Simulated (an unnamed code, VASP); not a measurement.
ZnSe in VASP and in the unnamed code

File INCAR:

```
PREC = Accurate ; ENCUT = 520
EDIFF = 1E-6 ; ISMEAR = 0
SIGMA = 0.05 ; LREAL = False
LASPH = True ; NELM = 60
ALGO = Normal ; ISIF = 2
LWAVE = False ; LCHARG = False
GGA = CA ; NBANDS = 26
```

KPOINTS

```
Automatic mesh
0
Gamma
  8 8 6
```

File POSCAR:

```
ZnSe
1.0
    3.8547617266      0.0000000000      0.0000000000
    0.0000000000      3.8547617266      0.0000000000
    0.0000000000      0.0000000000      5.0874920055
Zn Se
2 2
Direct
    0.0000000000      0.0000000000      0.0000000000
    0.5000000000      0.5000000000      0.0000000000
    0.0000000000      0.5000000000      0.2608314992
    0.5000000000      0.0000000000      0.7391685008
```

Input for the unnamed code:

```yaml
crystal:
  lattice:
    - [3.8547617266, 0.0, 0.0]
    - [0.0, 3.8547617266, 0.0]
    - [0.0, 0.0, 5.0874920055]
  atoms:
    - { symbol: Zn, position: [0.0, 0.0, 0.0] }
    - { symbol: Zn, position: [0.5, 0.5, 0.0] }
    - { symbol: Se, position: [0.0, 0.5, 0.2608314992] }
    - { symbol: Se, position: [0.5, 0.0, 0.7391685008] }
basis:
  ecutwfc: 520.0
kpoints:
  mp_grid: { grid: [8, 8, 6] }
hamiltonian:
  xc: lda
scf:
  occupations: { method: gaussian, width: 0.05 }
output:
  forces: true
  stress: true
  eigenvalues: true
```

Alike in both runs: task single point; functional LDA; k mesh 8 × 8 × 6; occupations gaussian, width 0.05 eV; no spin polarisation.

|  | VASP | unnamed code |
| --- | --- | --- |
| version | VASP 6.6.1 | unnamed code |
| potentials or method | VASP PAW LDA potentials, release 64 (Zn, Se) | scalar-relativistic, plane waves, PAW |
| plane-wave cutoff (eV) | 520 | 520 |
| valence electrons in the cell | 36 | 56 |

|  | VASP | unnamed code | unnamed code less VASP |
| --- | --- | --- | --- |
| gap on the k mesh at the Fermi level (eV) | 1.33 | 1.34 | +0.015 |
| least direct gap on the mesh (eV) | 1.33 | 1.34 | +0.015 |
| pressure (GPa) | 15.6 | 14.9 | -0.73 |
| traceless stress, the component that is largest in VASP (GPa) | -0.19 | -0.10 | +0.095 |
| rms of the force components (eV/Å) | 1.090 | 1.045 | -0.0451 |

LDA's correlation is that of Perdew and Zunger in VASP and of Perdew and Wang (1992) in the unnamed code. Atom by atom the forces differ by 0.045 eV/Å (rms over components). VASP's potentials hold 36 valence electrons a cell and the unnamed code's 56, so a difference there can come from the potentials and not from the codes.

Cost of the runs:

- unnamed code: 13 s of wall time on 1 thread of an Intel Xeon Platinum 8259CL (Skylake/Cascade Lake), started by `dft run input.yaml --threads 1 --pin off --max-ram 2048MiB --backend cpu --events-out ev --progress --plain --runs-dir out`.

Each run was timed once on a shared host, so it is rough. A time includes anything else that the run computed. The unnamed code was a development build. These times show the scale of the cost.
